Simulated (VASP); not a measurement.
# B (P6/mmm) in VASP: further runs, part 2 of 2

VASP 6.6.1.

## (5) Relaxation of cell and atoms, RPBE

This run uses another cell than the first one, of 6.55 Å³/atom, 1.004 times its volume.

Input file INCAR:

```
ALGO     = Normal         # electronic algorithm
EDIFF    = 1E-7           # SCF threshold, eV
EDIFFG   = -0.01          # ionic threshold
ENCUT    = 600            # plane-wave cutoff, eV
GGA      = RP             # functional
IBRION   = 2              # ionic algorithm
ISIF     = 3              # what is computed and relaxed
ISMEAR   = -1             # smearing method
LASPH    = True           # aspherical terms in the spheres
LCHARG   = False          # write CHGCAR
LREAL    = False          # projectors in reciprocal space
LWAVE    = False          # write WAVECAR
NELM     = 80             # most SCF steps
NSW      = 80             # ionic steps
PREC     = Accurate       # precision mode
SIGMA    = 0.1            # smearing width, eV
```

Input file KPOINTS:

```
k-points
0
Gamma
  11 11 15
```

Input file POSCAR:

```
B
1.0
    3.3333482670      0.0000000000      0.0000000000
   -1.6666741335      2.8867642789      0.0000000000
    0.0000000000      0.0000000000      2.0433424877
B
3
Direct
    0.0000000000      0.0000000000      0.0000000000
    0.3333333333      0.6666666667      0.5000000000
    0.6666666667      0.3333333333      0.5000000000
```

Potentials or basis: VASP PAW PBE potentials, release 64 (B).

On the command line:

```console
$ cat potpaw_PBE.64/B/POTCAR > POTCAR
$ mpirun -np 1 vasp_std > vasp.out
```

OUTCAR:

```text
EDIFF = 1E-7
   EDIFFG = -0.01
   ENCUT = 600
   GGA = RP
   IBRION = 2
   ISIF = 3
   ISMEAR = -1
   LASPH = True
   LREAL = False
   NELM = 80
   NSW = 80
   PREC = Accurate

 ion  position               nearest neighbor table
   1  0.000  0.000  0.000-
   2  0.333  0.667  0.500-   3 1.92   3 1.92   3 1.92
   3  0.667  0.333  0.500-   2 1.92   2 1.92   2 1.92

  LATTYP: Found a hexagonal cell.
 ALAT       =     3.3333482670
 C/A-ratio  =     0.6130000000

  Lattice vectors:

 A1 = (   3.3333482670,   0.0000000000,   0.0000000000)
 A2 = (  -1.6666741335,   2.8867642789,   0.0000000000)
 A3 = (   0.0000000000,   0.0000000000,   2.0433424877)

Analysis of symmetry for initial positions (statically):
=====================================================================
 Subroutine PRICEL returns:
 Original cell was already a primitive cell.
[... 369 lines left out ...]

 E-fermi :   8.1223     XC(G=0): -12.2712

 val. band max:        8.0991093537   @ k =   0.1818   0.0909   0.4667
 cond. band min:       8.1425202055   @ k =   0.2727   0.2727   0.0667
 fundamental gap:      0.0434108518
 Fermi energy:         8.1222561661

 k-point     1 :       0.0000    0.0000    0.0000
  band No.  band energies     occupation
      1      -8.7722      2.00000
      2       3.8929      2.00000
      3       7.0478      1.99996
      4       7.0478      1.99996
      5       8.9802      0.00038
      6       8.9802      0.00038
      7      10.1322      0.00000
      8      17.5180      0.00000
[... 243 lines left out ...]
 k-point    24 :       0.1818    0.0909    0.0667
  band No.  band energies     occupation
      1      -7.5961      2.00000
      2       2.3351      2.00000
      3       3.4956      2.00000
      4       4.6597      2.00000
      5      10.4156      0.00000
      6      11.6269      0.00000
      7      12.6233      0.00000
      8      15.5071      0.00000

 [... further k-points ...]
[... 5 lines left out ...]
  --------------------------------------------------------------------------------------
  -------------------------------------------------------------------------------------
  Total        0.0257441      0.0257441      0.0106657     -0.0000000     -0.0000000      0.0000000
  in kB        2.0261008      2.0261008      0.8394099     -0.0000000     -0.0000000      0.0000000
  external PRESSURE =       1.6305372 kB  Pullay stress =       0.0000000 kB
[... 18 lines left out ...]
  FREE ENERGIE OF THE ION-ELECTRON SYSTEM (eV)
  ---------------------------------------------------
  free  energy   TOTEN  =       -16.1612566424 eV

  energy  without entropy=      -16.1487615625  energy(sigma->0) =      -16.15500910

 reached required accuracy - stopping structural energy minimisation
```

OSZICAR:

```text
N       E                     dE             d eps       ncg     rms          rms(c)
DAV:   1     0.106864166169E+02    0.10686E+02   -0.49453E+03  2056   0.111E+03
DAV:   2    -0.142404524361E+02   -0.24927E+02   -0.24218E+02  2976   0.142E+02
DAV:   3    -0.145356974893E+02   -0.29525E+00   -0.28176E+00  2664   0.165E+01
DAV:   4    -0.145365324892E+02   -0.83500E-03   -0.83475E-03  2776   0.638E-01
[... 211 lines left out ...]
DAV:   1    -0.161612649740E+02   -0.35496E-04   -0.11006E-03  2136   0.406E-01    0.215E-02
DAV:   2    -0.161612584311E+02    0.65430E-05   -0.11618E-05  3040   0.280E-02    0.122E-02
DAV:   3    -0.161612564529E+02    0.19781E-05   -0.36876E-06  2088   0.158E-02    0.247E-03
DAV:   4    -0.161612565929E+02   -0.14004E-06   -0.27992E-07  2800   0.421E-03    0.423E-04
DAV:   5    -0.161612566424E+02   -0.49503E-07   -0.55642E-09  1024   0.653E-04
  27 F= -.16161257E+02 E0= -.16155009E+02  d E =-.191324E+00
```

Wall time 6.6 min (1 thread of AMD EPYC 7R13, shared host); peak memory 0.11 GiB.

What came out:

```
Free energy                            : -16.1613 eV
Relaxed volume                         : 6.79 Å³/atom
Relaxed cell                           : a = 2.877 Å, b = 2.877 Å, c = 2.840 Å, α = 90.00°, β = 90.00°, γ = 120.00°
Space group after relaxing (to 0.05 Å) : P6/mmm (No. 191)
Energy gained by relaxing              : 583.8 meV/atom
Ionic steps                            : 27
Pressure after relaxing                : 0.2 GPa
```

The path:
```tsv
step	energy change (eV)	largest force (eV/Å)	pressure (GPa)	volume (Å³)
1	0.0000	0.0000	-9.66	19.66
2	-0.0305	0.0000	2.42	18.56
3	-0.0315	0.0000	0.45	18.72
4	-0.0335	0.0000	0.45	18.73
5	-0.0384	0.0000	0.97	18.76
6	-0.0647	0.0000	3.01	18.80
7	-0.2631	0.0000	6.84	18.82
8	-0.9985	0.0000	14.91	18.60
9	-0.0931	0.0000	73.26	17.29
10	-1.5511	0.0000	25.61	18.27
11	-1.5266	0.0000	33.71	18.07
12	-1.5595	0.0000	30.52	18.15
13	-1.5596	0.0000	30.54	18.15
14	-1.5599	0.0000	30.60	18.15
15	-1.5601	0.0000	30.70	18.16
16	-1.5604	0.0000	30.67	18.16
17	-1.5615	0.0000	30.57	18.17
18	-1.5637	0.0000	30.36	18.18
19	-1.5679	0.0000	29.96	18.20
20	-1.5762	0.0000	29.17	18.25
21	-1.5922	0.0000	27.59	18.34
22	-1.6217	0.0000	24.53	18.52
23	-1.6710	0.0000	18.73	18.89
24	-1.7334	0.0000	8.34	19.65
25	-1.7291	0.0000	-8.21	21.23
26	-1.7514	0.0000	-0.33	20.40
27	-1.7514	0.0000	0.16	20.36
```

Final structure:
```cif
data_structure
_symmetry_space_group_name_H-M 'P 1'
_symmetry_Int_Tables_number 1
_cell_length_a 2.8772
_cell_length_b 2.8772
_cell_length_c 2.8396
_cell_angle_alpha 90.000
_cell_angle_beta 90.000
_cell_angle_gamma 120.000
_cell_volume 20.36
loop_
_atom_site_label
_atom_site_type_symbol
_atom_site_fract_x
_atom_site_fract_y
_atom_site_fract_z
_atom_site_occupancy
B1 B 0.00000 0.00000 0.00000 1
B2 B 0.33333 0.66667 0.50000 1
B3 B 0.66667 0.33333 0.50000 1
```

Caveat: the PAW data sets were made with another functional, which shifts forces and pressure a little.

## (6) Overview

| task | cell | k mesh | cutoff (eV) | gap on the mesh (eV) | pressure (GPa) |
| --- | --- | --- | --- | --- | --- |
| single point | a = 2.839, b = 2.839, c = 2.804 Å, angles 90.0, 90.0, 120.0°, 3 atoms | 14 × 14 × 12 | 520 | none | 9.6 |
| single point | a = 2.878, b = 2.878, c = 2.843 Å, angles 90.0, 90.0, 120.0°, 3 atoms | 14 × 14 × 12 | 520 | none | -0.1 |
| single point | a = 2.953, b = 2.953, c = 2.917 Å, angles 90.0, 90.0, 120.0°, 3 atoms | 14 × 14 × 12 | 520 | none | -14.8 |
| relaxation of cell and atoms | relaxed from a = 3.333, b = 3.333, c = 2.043 Å, angles 90.0, 90.0, 120.0°, 3 atoms | 11 × 11 × 15 | 600 | none | 0.2 |

Alike in all rows: level RPBE; potentials or basis VASP PAW PBE potentials, release 64 (B); no spin polarisation; smearing fermi-dirac 0.1 eV.

Caveats: the PAW data sets were made with another functional, which shifts forces and pressure a little.

Total energies depend on the potentials used, so only differences within one code and one set of settings carry meaning.
